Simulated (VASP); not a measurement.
Wanted: the native input for a VASP 6.6.1 run.

* Task: single point
* Functional: PBE
* Potentials or basis: VASP PAW PBE potentials, release 64 (Se)
* Cutoff: 520 eV
* k mesh: 14 × 14 × 14
* Occupations: gaussian, width 0.15 eV
* Spin: no spin polarisation
* Dipole correction: no
* Further INCAR settings: ALGO = Normal; EDIFF = 1e-06; NBANDS = 13

The structure of Se lies in POSCAR:

```
Se
1.0
    0.0000000000      3.1255665700      3.1255665700
    3.1255665700      0.0000000000      3.1255665700
    3.1255665700      3.1255665700      0.0000000000
Se
2
Direct
    0.5000000000      0.5000000000      0.5000000000
    0.7500000000      0.7500000000      0.7500000000
```

This isn't the form of Se at room conditions, which is trigonal, of chains.

These files were run (other wordings do the same):

INCAR

```
  PREC = Accurate
  ENCUT = 520
  EDIFF = 1E-6
  ISMEAR = 0
  SIGMA = 0.15
  LREAL = F
  LASPH = T
  NELM = 100
  ALGO = Normal
  ISIF = 2
  LWAVE = F
  LCHARG = F
  GGA = PE
  NBANDS = 13
```

KPOINTS

```
Automatic mesh
0
Gamma
  14 14 14
```

Potentials or basis: VASP PAW PBE potentials, release 64 (Se).

The run is started by

```sh
$ cat potpaw_PBE.64/Se/POTCAR > POTCAR
$ mpirun -np 1 vasp_std > vasp.out
```

It gave:

```yaml
Pressure: 1.7 GPa
Band_gap_on_the_k_mesh: zero (bands 6 and 7 overlap by 1.10 eV)
```

Run time: 64 s on 1 thread of Intel(R) Xeon(R) Platinum 8259CL CPU @ 2.50GHz (Skylake/Cascade Lake) (shared host), peak memory 0.24 GiB.
